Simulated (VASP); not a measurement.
A run of VASP 6.6.1:

The input INCAR:

```
PREC = Accurate
ENCUT = 400
EDIFF = 1E-6
ISMEAR = -1
SIGMA = 0.01
LREAL = Auto
LASPH = T
NELM = 120
ALGO = Normal
ISIF = 2
LWAVE = F
LCHARG = F
GGA = PE
NBANDS = 166
NELECT = 290.0
GGA_COMPAT = F
```

KPOINTS

```
regular mesh
0
Gamma
  1 1 1
```

POSCAR

```
Zn16HS16
1.0
   -5.4436607500      5.4436607500     -5.4436607500
    5.4436607500      5.4436607500      5.4436607500
    5.4436607500     -5.4436607500     -5.4436607500
Zn S H
16 16 1
Direct
   -0.0028457063      0.0459379759     -0.0000346293
   -0.0012110842      0.2492119989      0.7537667531
   -0.0025795473      0.5011917807      0.5012091038
   -0.0022970268      0.7535604822      0.2451014650
    0.2581626492      0.0034836329      0.7551817553
    0.2508035755      0.2479693589      0.5012108815
    0.2448700673      0.4953004244      0.2460434759
    0.2432479321      0.7494649027     -0.0000433755
    0.4961477948     -0.0000936419      0.4986704085
    0.5028980326      0.2482543469      0.2447249353
    0.4988112248      0.4932586750     -0.0000539104
    0.4907610785      0.7413093939      0.7464764078
    0.7442638515     -0.0051914518      0.2534712426
    0.7988729059      0.2476037946     -0.0000565602
    0.7525648955      0.5084571933      0.7548194283
    0.7495274051      0.7466904313      0.4986660319
    0.0018182841     -0.0045769496      0.7396582873
   -0.0013271796      0.2491233185      0.4982122517
    0.0054886479      0.5128615846      0.2604628979
   -0.0011963909      0.7628614617     -0.0000440947
    0.2479334045     -0.0015601918      0.5000038624
    0.2620989409      0.2557255301      0.2602494276
    0.2519581610      0.5025034731     -0.0000812102
    0.2461481595      0.7480660499      0.7504809289
    0.4956379642     -0.0024530893      0.2494337793
    0.5126148940      0.2492539568     -0.0000475144
    0.4974843344      0.4967142503      0.7505682384
    0.5003419385      0.7507895464      0.5016481095
    0.7323034861     -0.0173947488     -0.0000186596
    0.7450032402      0.2523653790      0.7394411258
    0.7478859310      0.4983979222      0.4999175138
    0.7468695537      0.7460963455      0.2493313124
   -0.0107069843      0.2388422272      0.0000012760
```

Potentials or basis: VASP PAW PBE potentials, release 64 (Zn, S, H).

The run is started by

```console
$ cat potpaw_PBE.64/Zn/POTCAR potpaw_PBE.64/S/POTCAR potpaw_PBE.64/H/POTCAR > POTCAR
$ mpirun -np 1 vasp_gam > vasp.out
```

Hardware: 1 thread of Intel Xeon 8481C, on a shared host.

Estimate the wall time of this run.

It took 4.1 min on 1 thread of Intel Xeon 8481C (shared host), peak memory 0.56 GiB. Counts: scf iterations 18, k points 1.
